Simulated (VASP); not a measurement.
# Ca (Fm-3m) in VASP: single point with PBE

Aim: the single point of Ca with PBE.

All numbers are computed with VASP 6.6.1; they aren't measurements. Logs are shortened: lines on timing, memory, paths and dates and some standing lists are left out, and cuts for length are marked.

## (1) The cell of the first run

The structure is cubic, space group Fm-3m (No. 225). Conventional cell: a = 5.527 Å, b = 5.527 Å, c = 5.527 Å, α = 90.00°, β = 90.00°, γ = 90.00°. Within 5.1 Å of Ca (site symmetry m-3m) lie 12 Ca at 3.91 Å.

## (2) Single point, PBE

Contents of INCAR:

```
SYSTEM = Ca
  PREC = Accurate
  ENCUT = 500
  EDIFF = 1E-6
  ISMEAR = 0
  SIGMA = 0.05
  LREAL = .False.
  LASPH = .True.
  NELM = 120
  ALGO = Normal
  ISIF = 2
  LWAVE = .False.
  LCHARG = .False.
  GGA = PE
  NBANDS = 11
  GGA_COMPAT = .False.
```

Contents of KPOINTS:

```
Automatic mesh
0
Gamma
  14 14 14
  0 0 0
```

Contents of POSCAR:

```
Ca
1.0
    0.0000000000      2.7635895288      2.7635895288
    2.7635895288      0.0000000000      2.7635895288
    2.7635895288      2.7635895288      0.0000000000
Ca
1
Direct
    0.0000000000      0.0000000000      0.0000000000
```

Potentials or basis: VASP PAW PBE potentials, release 64 (Ca_sv).

Launch:

```
cat potpaw_PBE.64/Ca_sv/POTCAR > POTCAR
mpirun -np 1 vasp_std > vasp.out
```

OUTCAR:

```text
SYSTEM = Ca
   PREC = Accurate
   ENCUT = 500
   EDIFF = 1E-6
   ISMEAR = 0
   LREAL = .False.
   LASPH = .True.
   NELM = 120
   ISIF = 2
   GGA = PE

 ion  position               nearest neighbor table
   1  0.000  0.000  0.000-

  LATTYP: Found a face centered cubic cell.
 ALAT       =     5.5271790576

  Lattice vectors:

 A1 = (   0.0000000000,   2.7635895288,   2.7635895288)
 A2 = (   2.7635895288,   0.0000000000,   2.7635895288)
 A3 = (   2.7635895288,   2.7635895288,   0.0000000000)

Analysis of symmetry for initial positions (statically):
=====================================================================
 Subroutine PRICEL returns:
 Original cell was already a primitive cell.

 Routine SETGRP: Setting up the symmetry group for a
 face centered cubic supercell.

 Subroutine GETGRP returns: Found 48 space group operations
 (whereof 48 operations were pure point group operations)
 out of a pool of 48 trial point group operations.

The static configuration has the point symmetry O_h .

Analysis of symmetry for dynamics (positions and initial velocities):
=====================================================================
 Subroutine PRICEL returns:
 Original cell was already a primitive cell.

 Routine SETGRP: Setting up the symmetry group for a
 face centered cubic supercell.

 Subroutine GETGRP returns: Found 48 space group operations
 (whereof 48 operations were pure point group operations)
 out of a pool of 48 trial point group operations.

The dynamic configuration has the point symmetry O_h .

 Subroutine INISYM returns: Found 48 space group operations
 (whereof 48 operations are pure point group operations),
 and found     1 'primitive' translations

----------------------------------------------------------------------------------------

                                     Primitive cell

  volume of cell :      42.2134

  direct lattice vectors                    reciprocal lattice vectors
     0.000000000  2.763589529  2.763589529    -0.180924119  0.180924119  0.180924119
     2.763589529  0.000000000  2.763589529     0.180924119 -0.180924119  0.180924119
     2.763589529  2.763589529  0.000000000     0.180924119  0.180924119 -0.180924119

  length of vectors
     3.908305792  3.908305792  3.908305792     0.313369766  0.313369766  0.313369766

  position of ions in fractional coordinates (direct lattice)
     0.000000000  0.000000000  0.000000000

  ion indices of the primitive-cell ions
   primitive index   ion index
                 1           1

----------------------------------------------------------------------------------------

 KPOINTS: Automatic mesh

Automatic generation of k-mesh.
 Grid dimensions read from file:
 generate k-points for:   14   14   14

 Generating k-lattice:

  Cartesian coordinates                     Fractional coordinates (reciprocal lattice)
    -0.012923151  0.012923151  0.012923151     0.071428571  0.000000000  0.000000000
     0.012923151 -0.012923151  0.012923151     0.000000000  0.071428571  0.000000000
     0.012923151  0.012923151 -0.012923151     0.000000000  0.000000000  0.071428571

  Length of vectors
     0.022383555  0.022383555  0.022383555

  Shift w.r.t. Gamma in fractional coordinates (k-lattice)
     0.000000000  0.000000000  0.000000000

 Subroutine IBZKPT returns following result:
 ===========================================

 Found    104 irreducible k-points:

 Following reciprocal coordinates:
            Coordinates               Weight
  0.000000  0.000000  0.000000      1.000000
  0.071429  0.000000  0.000000      8.000000
  0.142857  0.000000  0.000000      8.000000
  0.214286  0.000000  0.000000      8.000000
  0.285714  0.000000  0.000000      8.000000
  0.357143  0.000000  0.000000      8.000000
[... 16 lines left out ...]
  0.214286  0.142857  0.000000     24.000000
  0.285714  0.142857  0.000000     24.000000
 [... further k-points ...]
   k-points           NKPTS =    104   k-points in BZ     NKDIM =    104   number of bands    NBANDS=     11
   number of dos      NEDOS =    301   number of ions     NIONS =      1
   total plane-waves  NPLWV =  27000
   dimension x,y,z NGX =    30 NGY =   30 NGZ =   30
   dimension x,y,z NGXF=    60 NGYF=   60 NGZF=   60
   ions per type =               1
   NGX,Y,Z   is equivalent  to a cutoff of  12.76, 12.76, 12.76 a.u.
   NGXF,Y,Z  is equivalent  to a cutoff of  25.52, 25.52, 25.52 a.u.
 SYSTEM =  Ca
   PREC   = accura    normal or accurate (medium, high low for compatibility)
   ISTART =      0    job   : 0-new  1-cont  2-samecut
   ICHARG =      2    charge: 1-file 2-atom 10-const
   ISPIN  =      1    spin polarized calculation?
   LNONCOLLINEAR =      F non collinear calculations
   LSORBIT =      F    spin-orbit coupling
   LASPH  =      T    aspherical Exc in radial PAW
   ENCUT  =  500.0 eV  36.75 Ry    6.06 a.u.   7.13  7.13  7.13*2*pi/ulx,y,z
   NELM   =    120;   NELMIN=  2; NELMDL= -5     # of ELM steps
   EDIFF  = 0.1E-05   stopping-criterion for ELM
   LREAL  =      F    real-space projection
   EDIFFG = 0.1E-04   stopping-criterion for IOM
   NSW    =      0    number of steps for IOM
   IBRION =     -1    ionic relax: 0-MD 1-quasi-New 2-CG
   NFREE  =      0    steps in history (QN), initial steepest desc. (CG)
   ISIF   =      2    stress and relaxation
   ISYM   =      2    0-nonsym 1-usesym 2-fastsym
   POTIM  = 0.5000    time-step for ionic-motion
   TEBEG  =    0.0;   TEEND  =   0.0 temperature during run
   PSTRESS=    0.0 pullay stress
   NELECT =      10.0000    total number of electrons
   NUPDOWN=      -1.0000    fix difference up-down
   EMIN   =  10.00;   EMAX   =-10.00  energy-range for DOS
   EFERMI =   0.00;   METHOD = LEGACY
   ISMEAR =     0;   SIGMA  =   0.05  broadening in eV -4-tet -1-fermi 0-gaus
   EFERMI_NEDOS =   21; number of points for ismear=-14 and -15
   IALGO  =     38    algorithm
   IMIX   =      4    mixing-type and parameters
     AMIX     =   0.40;   BMIX     =  1.00
     AMIX_MAG =   1.60;   BMIX_MAG =  1.00
  volume/ion in A,a.u.               =      42.21       284.87
  Fermi-wavevector in a.u.,A,eV,Ry     =   1.012958  1.914212 13.960710  1.026083
  Thomas-Fermi vector in A             =   2.146098
   LORBIT       =      0    0 simple, 1 ext, 2 COOP (PROOUT), +10 PAW based schemes
   GGA     = PE    functional components
   LHFCALC =     F    Hartree Fock is set to
   AEXX    =    0.0000 exact exchange contribution
   IVDW    =     0    specifies the selected vdW correction
   LEPSILON=     F    determine dielectric tensor
   LRPA    =     F    only Hartree local field effects (RPA)
 non-spin polarized calculation
 Gauss-broadening in eV      SIGMA  =   0.05
  energy-cutoff  :      500.00
  volume of cell :       42.21
 maximum number of plane-waves:      1090
 NGX is ok and might be reduce to    30

 number of electron      10.0000000 magnetization

 Free energy of the ion-electron system (eV)
  ---------------------------------------------------
  ext. energy  EPLUGINS =         0.00000000
  ---------------------------------------------------
  free energy    TOTEN  =        -1.93043236 eV

  energy without entropy =       -1.92836923  energy(sigma->0) =       -1.92940080

 E-fermi :   1.9421     XC(G=0):  -7.7351

 val. band max:        1.9371264922   @ k =  -0.4286   0.2143   0.0714
 cond. band min:       1.9810749705   @ k =  -0.3571   0.3571   0.0000
 fundamental gap:      0.0439484782
 Fermi energy:         1.9421370854

 k-point     1 :       0.0000    0.0000    0.0000
  band No.  band energies     occupation
      1     -40.0625      2.00000
      2     -20.9791      2.00000
      3     -20.9791      2.00000
      4     -20.9791      2.00000
      5      -2.0670      2.00000
      6       4.2939      0.00000
      7       4.2939      0.00000
      8       4.2939      0.00000
      9       5.3628      0.00000
     10       5.3628      0.00000
     11      11.0755      0.00000

 k-point     2 :       0.0714    0.0000    0.0000
  band No.  band energies     occupation
      1     -40.0618      2.00000
      2     -20.9861      2.00000
      3     -20.9801      2.00000
      4     -20.9801      2.00000
      5      -1.9796      2.00000
      6       4.1990      0.00000
      7       4.3275      0.00000
      8       4.3275      0.00000
      9       5.3333      0.00000
     10       5.3333      0.00000
     11      11.1824      0.00000

 k-point     3 :       0.1429    0.0000    0.0000
  band No.  band energies     occupation
      1     -40.0599      2.00000
      2     -21.0054      2.00000
      3     -20.9827      2.00000
      4     -20.9827      2.00000
      5      -1.7218      2.00000
      6       3.9425      0.00000
      7       4.4041      0.00000
      8       4.4041      0.00000
      9       5.2799      0.00000
     10       5.2799      0.00000
     11      11.0113      0.00000

 k-point     4 :       0.2143    0.0000    0.0000
  band No.  band energies     occupation
      1     -40.0572      2.00000
      2     -21.0333      2.00000
      3     -20.9866      2.00000
      4     -20.9866      2.00000
      5      -1.3068      2.00000
      6       3.5810      0.00000
      7       4.4450      0.00000
      8       4.4450      0.00000
      9       5.3038      0.00000
     10       5.3038      0.00000
     11       9.8962      0.00000
[... 239 lines left out ...]
 k-point    22 :       0.1429    0.1429    0.0000
  band No.  band energies     occupation
      1     -40.0591      2.00000
      2     -21.0047      2.00000
      3     -20.9886      2.00000
      4     -20.9886      2.00000
      5      -1.6081      2.00000
      6       3.8617      0.00000
      7       4.4798      0.00000
      8       4.4798      0.00000
      9       4.9171      0.00000
     10       5.4810      0.00000
     11      11.6065      0.00000

 k-point    23 :       0.2143    0.1429    0.0000
  band No.  band energies     occupation
      1     -40.0570      2.00000
      2     -21.0228      2.00000
      3     -20.9934      2.00000
      4     -20.9923      2.00000
      5      -1.3039      2.00000
      6       3.6315      0.00000
      7       4.4878      0.00000
      8       4.5717      0.00000
      9       4.8212      0.00000
     10       5.5417      0.00000
     11      10.8677      0.00000

 k-point    24 :       0.2857    0.1429    0.0000
  band No.  band energies     occupation
      1     -40.0544      2.00000
      2     -21.0478      2.00000
      3     -20.9982      2.00000
      4     -20.9967      2.00000
      5      -0.8529      2.00000
      6       3.3330      0.00000
      7       4.2622      0.00000
      8       4.6062      0.00000
      9       5.0390      0.00000
     10       5.6627      0.00000
     11       9.6673      0.00000

 [... further k-points ...]

------------------------ aborting loop because EDIFF is reached ----------------------------------------

  FORCE on cell =-STRESS in cart. coord.  units (eV):
  Direction    XX          YY          ZZ          XY          YZ          ZX
  --------------------------------------------------------------------------------------
  -------------------------------------------------------------------------------------
  Total       -0.0031509     -0.0031509     -0.0031509      0.0000000      0.0000000     -0.0000000
  in kB       -0.1195911     -0.1195911     -0.1195911      0.0000000      0.0000000     -0.0000000
  external PRESSURE =      -0.1195911 kB  Pullay stress =       0.0000000 kB

 VOLUME and BASIS-vectors are now :
 -----------------------------------------------------------------------------
  energy-cutoff  :      500.00
  volume of cell :       42.21
      direct lattice vectors                 reciprocal lattice vectors
     0.000000000  2.763589529  2.763589529    -0.180924119  0.180924119  0.180924119
     2.763589529  0.000000000  2.763589529     0.180924119 -0.180924119  0.180924119
     2.763589529  2.763589529  0.000000000     0.180924119  0.180924119 -0.180924119

 POSITION                                       TOTAL-FORCE (eV/Angst)
 -----------------------------------------------------------------------------------
      0.00000      0.00000      0.00000        -0.000000      0.000000     -0.000000
 -----------------------------------------------------------------------------------
    total drift:                               -0.000000     -0.000000      0.000000

  FREE ENERGIE OF THE ION-ELECTRON SYSTEM (eV)
  ---------------------------------------------------
  free  energy   TOTEN  =        -1.9304323605 eV

  energy  without entropy=       -1.9283692328  energy(sigma->0) =       -1.92940080
```

Run time: 42 s. Hardware: 1 thread of Intel Xeon 8481C, shared host; peak memory 0.19 GiB.

What came out:

| Quantity | Value |
| --- | --- |
| Free energy | -1.9304 eV |
| Pressure | 0.0 GPa |
| Band gap on the k mesh | zero (bands 5 and 6 overlap by 0.31 eV) |

The gap in the log of VASP goes by the Fermi energy; the results here count the filled bands.